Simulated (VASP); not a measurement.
# MgZrH5 (P4/mmm) in VASP: a series of runs

The runs below take MgZrH5 through single point, relaxation of cell and atoms, with PBE.

Program: VASP 6.6.1. These are calculated values, not measurements. Logs are shortened: lines on timing, memory, paths and dates and some standing lists are left out, and cuts for length are marked.

**1. The cell of the first run**

Symmetry: P4/mmm, No. 123, tetragonal system. The conventional cell has a = 3.512 Å, b = 3.512 Å, c = 4.415 Å, α = 90.00°, β = 90.00°, γ = 90.00°. Within 2.8 Å of Mg (site symmetry 4/mmm) lie 12 H at 2.11 to 2.48 Å. Within 2.7 Å of Zr (site symmetry 4/mmm) lie 10 H at 2.04 to 2.21 Å. H (site symmetry 2mm) has 2 Zr at 2.04 Å and 8 H at 2.08 to 2.48 Å and 2 Mg at 2.11 Å within 2.7 Å. H (site symmetry 4/mmm) has 8 H at 2.11 Å and 2 Zr at 2.21 Å and 4 Mg at 2.48 Å within 2.8 Å.

**2. Single point, PBE**

INCAR

```
SYSTEM = MgZrH5
PREC = Accurate
ENCUT = 520
EDIFF = 1E-6
ISMEAR = -1
SIGMA = 0.15
LREAL = .False.
LASPH = .True.
NELM = 80
ALGO = Normal
ISIF = 2
LWAVE = .False.
LCHARG = .True.
GGA = PE
LELF = .True.
LVHAR = .True.
NBANDS = 18
```

KPOINTS

```
Automatic mesh
0
Gamma
  10 10 8
  0 0 0
```

POSCAR

```
MgZrH5
1.0
    3.5119090725      0.0000000000      0.0000000000
    0.0000000000      3.5119090725      0.0000000000
    0.0000000000      0.0000000000      4.4154807895
Mg Zr H
1 1 5
Direct
    0.5000000000      0.5000000000      0.0000000000
    0.0000000000      0.0000000000      0.5000000000
    0.0000000000      0.5000000000      0.2646043966
    0.0000000000      0.5000000000      0.7353956034
    0.5000000000      0.0000000000      0.2646043966
    0.5000000000      0.0000000000      0.7353956034
    0.0000000000      0.0000000000      0.0000000000
```

Potentials or basis: VASP PAW PBE potentials, release 64 (Mg, Zr_sv, H).

On the command line:

```bash
$ cat potpaw_PBE.64/Mg/POTCAR potpaw_PBE.64/Zr_sv/POTCAR potpaw_PBE.64/H/POTCAR > POTCAR
$ mpirun -np 1 vasp_std > vasp.out
```

OUTCAR:

```text
SYSTEM = MgZrH5
   PREC = Accurate
   ENCUT = 520
   EDIFF = 1E-6
   ISMEAR = -1
   LREAL = .False.
   LASPH = .True.
   NELM = 80
   ISIF = 2
   GGA = PE

 ion  position               nearest neighbor table
   1  0.500  0.500  0.000-   3 2.11   4 2.11   5 2.11   6 2.11   5 2.11   6 2.11   3 2.11   4 2.11
                             2 3.32   2 3.32   2 3.32   2 3.32   2 3.32   2 3.32   2 3.32   2 3.32
   2  0.000  0.000  0.500-   3 2.04   4 2.04   5 2.04   6 2.04   3 2.04   4 2.04   5 2.04   6 2.04
                             7 2.21   7 2.21   1 3.32   1 3.32   1 3.32   1 3.32   1 3.32   1 3.32
   3  0.000  0.500  0.265-   2 2.04   2 2.04   1 2.11   1 2.11
   4  0.000  0.500  0.735-   2 2.04   2 2.04   1 2.11   1 2.11
   5  0.500  0.000  0.265-   2 2.04   2 2.04   1 2.11   1 2.11
   6  0.500  0.000  0.735-   2 2.04   2 2.04   1 2.11   1 2.11
   7  0.000  0.000  0.000-   2 2.21   2 2.21

  LATTYP: Found a simple tetragonal cell.
 ALAT       =     3.5119090725
 C/A-ratio  =     1.2572879019

  Lattice vectors:

 A1 = (   3.5119090725,   0.0000000000,   0.0000000000)
 A2 = (   0.0000000000,   3.5119090725,   0.0000000000)
 A3 = (   0.0000000000,   0.0000000000,   4.4154807895)

Analysis of symmetry for initial positions (statically):
=====================================================================
 Subroutine PRICEL returns:
 Original cell was already a primitive cell.

 Routine SETGRP: Setting up the symmetry group for a
 simple tetragonal supercell.

 Subroutine GETGRP returns: Found 16 space group operations
 (whereof 16 operations were pure point group operations)
 out of a pool of 16 trial point group operations.

The static configuration has the point symmetry D_4h.

Analysis of symmetry for dynamics (positions and initial velocities):
=====================================================================
 Subroutine PRICEL returns:
 Original cell was already a primitive cell.

 Routine SETGRP: Setting up the symmetry group for a
 simple tetragonal supercell.

 Subroutine GETGRP returns: Found 16 space group operations
 (whereof 16 operations were pure point group operations)
 out of a pool of 16 trial point group operations.

The dynamic configuration has the point symmetry D_4h.

 Subroutine INISYM returns: Found 16 space group operations
 (whereof 16 operations are pure point group operations),
 and found     1 'primitive' translations

----------------------------------------------------------------------------------------

                                     Primitive cell

  volume of cell :      54.4584

  direct lattice vectors                    reciprocal lattice vectors
     3.511909072  0.000000000  0.000000000     0.284745413  0.000000000  0.000000000
     0.000000000  3.511909072  0.000000000     0.000000000  0.284745413  0.000000000
     0.000000000  0.000000000  4.415480790     0.000000000  0.000000000  0.226475903

  length of vectors
     3.511909072  3.511909072  4.415480790     0.284745413  0.284745413  0.226475903

  position of ions in fractional coordinates (direct lattice)
     0.500000000  0.500000000  0.000000000
     0.000000000  0.000000000  0.500000000
     0.000000000  0.500000000  0.264604397
     0.000000000  0.500000000  0.735395603
     0.500000000  0.000000000  0.264604397
     0.500000000  0.000000000  0.735395603
     0.000000000  0.000000000  0.000000000

  ion indices of the primitive-cell ions
   primitive index   ion index
                 1           1
                 2           2
                 3           3
                 4           4
                 5           5
                 6           6
                 7           7

----------------------------------------------------------------------------------------

 KPOINTS: Automatic mesh

Automatic generation of k-mesh.
 Grid dimensions read from file:
 generate k-points for:   10   10    8

 Generating k-lattice:

  Cartesian coordinates                     Fractional coordinates (reciprocal lattice)
     0.028474541  0.000000000  0.000000000     0.100000000  0.000000000  0.000000000
     0.000000000  0.028474541  0.000000000     0.000000000  0.100000000  0.000000000
     0.000000000  0.000000000  0.028309488     0.000000000  0.000000000  0.125000000

  Length of vectors
     0.028474541  0.028474541  0.028309488

  Shift w.r.t. Gamma in fractional coordinates (k-lattice)
     0.000000000  0.000000000  0.000000000

 Subroutine IBZKPT returns following result:
 ===========================================

 Found    105 irreducible k-points:

 Following reciprocal coordinates:
            Coordinates               Weight
  0.000000  0.000000  0.000000      1.000000
  0.100000  0.000000  0.000000      4.000000
  0.200000  0.000000  0.000000      4.000000
  0.300000  0.000000  0.000000      4.000000
  0.400000  0.000000  0.000000      4.000000
  0.500000  0.000000  0.000000      2.000000
[... 16 lines left out ...]
  0.100000  0.000000  0.125000      8.000000
  0.200000  0.000000  0.125000      8.000000
 [... further k-points ...]
   k-points           NKPTS =    105   k-points in BZ     NKDIM =    105   number of bands    NBANDS=     18
   number of dos      NEDOS =    301   number of ions     NIONS =      7
   total plane-waves  NPLWV =  28224
   dimension x,y,z NGX =    28 NGY =   28 NGZ =   36
   dimension x,y,z NGXF=    56 NGYF=   56 NGZF=   72
   ions per type =               1   1   5
   NGX,Y,Z   is equivalent  to a cutoff of  13.25, 13.25, 13.55 a.u.
   NGXF,Y,Z  is equivalent  to a cutoff of  26.51, 26.51, 27.11 a.u.
 SYSTEM =  MgZrH5
   PREC   = accura    normal or accurate (medium, high low for compatibility)
   ISTART =      0    job   : 0-new  1-cont  2-samecut
   ICHARG =      2    charge: 1-file 2-atom 10-const
   ISPIN  =      1    spin polarized calculation?
   LNONCOLLINEAR =      F non collinear calculations
   LSORBIT =      F    spin-orbit coupling
   LASPH  =      T    aspherical Exc in radial PAW
   ENCUT  =  520.0 eV  38.22 Ry    6.18 a.u.   6.53  6.53  8.21*2*pi/ulx,y,z
   NELM   =     80;   NELMIN=  2; NELMDL= -5     # of ELM steps
   EDIFF  = 0.1E-05   stopping-criterion for ELM
   LREAL  =      F    real-space projection
   EDIFFG = 0.1E-04   stopping-criterion for IOM
   NSW    =      0    number of steps for IOM
   IBRION =     -1    ionic relax: 0-MD 1-quasi-New 2-CG
   NFREE  =      0    steps in history (QN), initial steepest desc. (CG)
   ISIF   =      2    stress and relaxation
   ISYM   =      2    0-nonsym 1-usesym 2-fastsym
   POTIM  = 0.5000    time-step for ionic-motion
   TEBEG  =    0.0;   TEEND  =   0.0 temperature during run
   PSTRESS=    0.0 pullay stress
   NELECT =      19.0000    total number of electrons
   NUPDOWN=      -1.0000    fix difference up-down
   EMIN   =  10.00;   EMAX   =-10.00  energy-range for DOS
   EFERMI =   0.00;   METHOD = LEGACY
   ISMEAR =    -1;   SIGMA  =   0.15  broadening in eV -4-tet -1-fermi 0-gaus
   EFERMI_NEDOS =   21; number of points for ismear=-14 and -15
   IALGO  =     38    algorithm
   IMIX   =      4    mixing-type and parameters
     AMIX     =   0.40;   BMIX     =  1.00
     AMIX_MAG =   1.60;   BMIX_MAG =  1.00
  volume/ion in A,a.u.               =       7.78        52.50
  Fermi-wavevector in a.u.,A,eV,Ry     =   1.152492  2.177894 18.071767  1.328237
  Thomas-Fermi vector in A             =   2.289142
   LORBIT       =      0    0 simple, 1 ext, 2 COOP (PROOUT), +10 PAW based schemes
   GGA     = PE    functional components
   LHFCALC =     F    Hartree Fock is set to
   AEXX    =    0.0000 exact exchange contribution
   IVDW    =     0    specifies the selected vdW correction
   LEPSILON=     F    determine dielectric tensor
   LRPA    =     F    only Hartree local field effects (RPA)
 non-spin polarized calculation
  energy-cutoff  :      520.00
  volume of cell :       54.46
 maximum number of plane-waves:      1489
 NGX is ok and might be reduce to    28

 number of electron      19.0000002 magnetization

 Free energy of the ion-electron system (eV)
  ---------------------------------------------------
  ext. energy  EPLUGINS =         0.00000000
  ---------------------------------------------------
  free energy    TOTEN  =       -28.99413322 eV

  energy without entropy =      -28.94231049  energy(sigma->0) =      -28.96822186

 E-fermi :   6.2084     XC(G=0): -10.4253

 val. band max:        6.1460863695   @ k =   0.5000   0.1000   0.1250
 cond. band min:       6.2468739591   @ k =   0.4000   0.1000   0.0000
 fundamental gap:      0.1007875896
 Fermi energy:         6.2083702638

 k-point     1 :       0.0000    0.0000    0.0000
  band No.  band energies     occupation
      1     -43.3006      2.00000
      2     -21.4605      2.00000
      3     -21.2211      2.00000
      4     -21.2211      2.00000
      5      -4.5105      2.00000
      6       0.0797      2.00000
[... 10 lines left out ...]
     17      12.3802      0.00000
     18      14.9719      0.00000

 k-point     2 :       0.1000    0.0000    0.0000
  band No.  band energies     occupation
      1     -43.2988      2.00000
      2     -21.4563      2.00000
      3     -21.2502      2.00000
      4     -21.2192      2.00000
      5      -4.3821      2.00000
      6       0.0968      2.00000
[... 10 lines left out ...]
     17      12.3930      0.00000
     18      14.7046      0.00000

 k-point     3 :       0.2000    0.0000    0.0000
  band No.  band energies     occupation
      1     -43.2943      2.00000
      2     -21.4455      2.00000
      3     -21.3255      2.00000
      4     -21.2143      2.00000
      5      -4.0150      2.00000
      6       0.0892      2.00000
[... 10 lines left out ...]
     17      12.4252      0.00000
     18      15.7953      0.00000

 k-point     4 :       0.3000    0.0000    0.0000
  band No.  band energies     occupation
      1     -43.2886      2.00000
      2     -21.4320      2.00000
      3     -21.4170      2.00000
      4     -21.2082      2.00000
      5      -3.4630      2.00000
      6      -0.0948      2.00000
[... 10 lines left out ...]
     17      12.3140      0.00000
     18      15.5490      0.00000

 k-point     5 :       0.4000    0.0000    0.0000
  band No.  band energies     occupation
      1     -43.2840      2.00000
      2     -21.4896      2.00000
      3     -21.4211      2.00000
      4     -21.2032      2.00000
      5      -2.8401      2.00000
      6      -0.5192      2.00000
[... 10 lines left out ...]
     17      12.7477      0.00000
     18      14.3889      0.00000

 k-point     6 :       0.5000    0.0000    0.0000
  band No.  band energies     occupation
      1     -43.2823      2.00000
      2     -21.5171      2.00000
      3     -21.4169      2.00000
      4     -21.2014      2.00000
      5      -2.4863      2.00000
      6      -0.8248      2.00000
[... 307 lines left out ...]
 k-point    21 :       0.5000    0.5000    0.0000
  band No.  band energies     occupation
      1     -43.2643      2.00000
      2     -21.4883      2.00000
      3     -21.4883      2.00000
      4     -21.3747      2.00000
      5       0.3395      2.00000
      6       0.3395      2.00000
[... 10 lines left out ...]
     17      13.6276      0.00000
     18      13.6276      0.00000

 k-point    22 :       0.0000    0.0000    0.1250
  band No.  band energies     occupation
      1     -43.3004      2.00000
      2     -21.4666      2.00000
      3     -21.2209      2.00000
      4     -21.2209      2.00000
      5      -4.3697      2.00000
      6       0.1485      2.00000
[... 10 lines left out ...]
     17      12.0484      0.00000
     18      15.0313      0.00000

 k-point    23 :       0.1000    0.0000    0.1250
  band No.  band energies     occupation
      1     -43.2987      2.00000
      2     -21.4624      2.00000
      3     -21.2499      2.00000
      4     -21.2190      2.00000
      5      -4.2432      2.00000
      6       0.1664      2.00000
[... 10 lines left out ...]
     17      12.2914      0.00000
     18      14.8214      0.00000

 k-point    24 :       0.2000    0.0000    0.1250
  band No.  band energies     occupation
      1     -43.2941      2.00000
      2     -21.4514      2.00000
      3     -21.3251      2.00000
      4     -21.2141      2.00000
      5      -3.8816      2.00000
      6       0.1513      2.00000
[... 10 lines left out ...]
     17      12.0657      0.00000
     18      15.7942      0.00000

 [... further k-points ...]

------------------------ aborting loop because EDIFF is reached ----------------------------------------

  FORCE on cell =-STRESS in cart. coord.  units (eV):
  Direction    XX          YY          ZZ          XY          YZ          ZX
  --------------------------------------------------------------------------------------
  -------------------------------------------------------------------------------------
  Total       -0.0956251     -0.0956251     -0.1007151      0.0000000      0.0000000      0.0000000
  in kB       -2.8133112     -2.8133112     -2.9630601      0.0000000      0.0000000      0.0000000
  external PRESSURE =      -2.8632275 kB  Pullay stress =       0.0000000 kB

 VOLUME and BASIS-vectors are now :
 -----------------------------------------------------------------------------
  energy-cutoff  :      520.00
  volume of cell :       54.46
      direct lattice vectors                 reciprocal lattice vectors
     3.511909072  0.000000000  0.000000000     0.284745413  0.000000000  0.000000000
     0.000000000  3.511909072  0.000000000     0.000000000  0.284745413  0.000000000
     0.000000000  0.000000000  4.415480790     0.000000000  0.000000000  0.226475903

 POSITION                                       TOTAL-FORCE (eV/Angst)
 -----------------------------------------------------------------------------------
      1.75595      1.75595      0.00000         0.000000      0.000000      0.000000
      0.00000      0.00000      2.20774         0.000000      0.000000      0.000000
      0.00000      1.75595      1.16836         0.000000      0.000000     -0.009043
      0.00000      1.75595      3.24713         0.000000     -0.000000      0.009043
      1.75595      0.00000      1.16836        -0.000000      0.000000     -0.009043
      1.75595      0.00000      3.24713         0.000000      0.000000      0.009043
      0.00000      0.00000      0.00000         0.000000      0.000000      0.000000
 -----------------------------------------------------------------------------------
    total drift:                                0.000000     -0.000000      0.000000

  FREE ENERGIE OF THE ION-ELECTRON SYSTEM (eV)
  ---------------------------------------------------
  free  energy   TOTEN  =       -28.9941332218 eV

  energy  without entropy=      -28.9423104897  energy(sigma->0) =      -28.96822186
```

Wall time 3.5 min (1 thread of Intel Xeon 8259CL, shared host); peak memory 0.22 GiB.

What came out:

| Property | Result |
| --- | --- |
| Free energy | -28.9941 eV |
| Pressure | -0.3 GPa |
| Largest force | 0.009 eV/Å |
| Band gap on the k mesh | zero (an odd number of electrons rules out a gap without spin polarisation) |

Forces on the atoms (eV/Å):
```
Mg   0.000  0.000  0.000
Zr   0.000  0.000  0.000
H    0.000  0.000 -0.009
H    0.000  0.000  0.009
H    0.000  0.000 -0.009
H    0.000  0.000  0.009
H    0.000  0.000  0.000
```

Caveat: an odd number of electrons without spin polarisation forces a metal; a magnetic or distorted state may lie lower.

**3. Single point, PBE, collinear spin**

INCAR

```
SYSTEM = MgZrH5
ALGO = Normal
EDIFF = 1E-6
ENCUT = 520
GGA = PE
ISIF = 2
ISMEAR = 0
ISPIN = 2
LASPH = .TRUE.
LCHARG = .FALSE.
LMAXMIX = 4
LORBIT = 11
LREAL = .FALSE.
LWAVE = .FALSE.
MAGMOM = 0 1 0 0 0 0 0
NBANDS = 22
NELM = 150
PREC = Accurate
SIGMA = 0.1
```

KPOINTS

```
k-points
0
G
  6 6 4
  0 0 0
```

POSCAR

```
MgZrH5
1.0
    3.5170606617      0.0000000000      0.0000000000
    0.0000000000      3.5170606617      0.0000000000
    0.0000000000      0.0000000000      4.4046411257
Mg Zr H
1 1 5
Direct
    0.5000000000      0.5000000000      0.0000000000
    0.0000000000      0.0000000000      0.5000000000
    0.0000000000      0.5000000000      0.2647079680
    0.0000000000      0.5000000000      0.7352920320
    0.5000000000      0.0000000000      0.2647079680
    0.5000000000      0.0000000000      0.7352920320
    0.0000000000      0.0000000000      0.0000000000
```

Potentials or basis: VASP PAW PBE potentials, release 64 (Mg, Zr_sv, H).

On the command line:

```bash
$ cat potpaw_PBE.64/Mg/POTCAR potpaw_PBE.64/Zr_sv/POTCAR potpaw_PBE.64/H/POTCAR > POTCAR
$ mpirun -np 1 vasp_std > vasp.out
```

It took 3.8 min on 1 thread of Intel Xeon 8259CL, shared host; peak memory 0.2 GiB.

It converged, with:

```
Free energy                                           : -28.8945 eV
Pressure                                              : -0.1 GPa
Largest force                                         : 0.008 eV/Å
Net moment                                            : 0.00 μB per cell
Valence electrons inside the program's atomic spheres : Mg 0.30; Zr 9.78; H 0.58, 0.53 (each value once)
```

Forces in eV/Å, atoms in the order of the input:
```
Mg   0.000  0.000  0.000
Zr   0.000  0.000  0.000
H    0.000  0.000 -0.008
H    0.000  0.000  0.008
H    0.000  0.000 -0.008
H    0.000  0.000  0.008
H    0.000  0.000  0.000
```

Stress tensor (GPa, compression positive):
```
-0.03  0.00  0.00
 0.00 -0.03  0.00
 0.00  0.00 -0.31
```

Levels at points of the mesh, in eV from the Fermi level:
Spin up:
| k point | band 6 | band 7 | band 8 | band 9 | band 10 | band 11 | band 12 | band 13 |
| --- | --- | --- | --- | --- | --- | --- | --- | --- |
| (0.00, 0.00, 0.00) | -5.94 | -4.31 | -4.30 | -0.18 | 1.11 | 1.11 | 2.59 | 4.12 |
| (0.50, 0.00, 0.00) | -6.84 | -5.03 | -4.01 | -2.36 | 0.69 | 1.50 | 3.53 | 3.56 |
| (0.50, 0.50, 0.00) | -5.68 | -5.46 | -4.56 | -4.56 | -3.30 | 3.27 | 4.41 | 4.49 |
| (0.00, 0.00, 0.50) | -8.15 | -5.34 | -2.23 | 0.09 | 0.26 | 0.26 | 0.34 | 2.64 |
| (0.50, 0.00, 0.50) | -6.66 | -6.42 | -4.88 | -0.03 | 0.80 | 0.83 | 0.86 | 3.79 |
| (0.50, 0.50, 0.50) | -6.30 | -3.92 | -3.92 | -3.92 | -2.58 | 0.71 | 1.34 | 3.29 |
Spin down:
```tsv
k point	band 7	band 8	band 9	band 10	band 11	band 12
(0.00, 0.00, 0.00)	-4.31	-4.30	-0.18	1.11	1.11	2.59
(0.50, 0.00, 0.00)	-5.03	-4.01	-2.36	0.70	1.50	3.53
(0.50, 0.50, 0.00)	-5.46	-4.56	-4.56	-3.30	3.27	4.41
(0.00, 0.00, 0.50)	-5.34	-2.23	0.09	0.26	0.26	0.34
(0.50, 0.00, 0.50)	-6.42	-4.88	-0.03	0.80	0.84	0.87
(0.50, 0.50, 0.50)	-3.92	-3.92	-3.92	-2.58	0.71	1.34
```

(Continued in part 2 of 2.)

The gap in the log of VASP goes by the Fermi energy; the results here count the filled bands.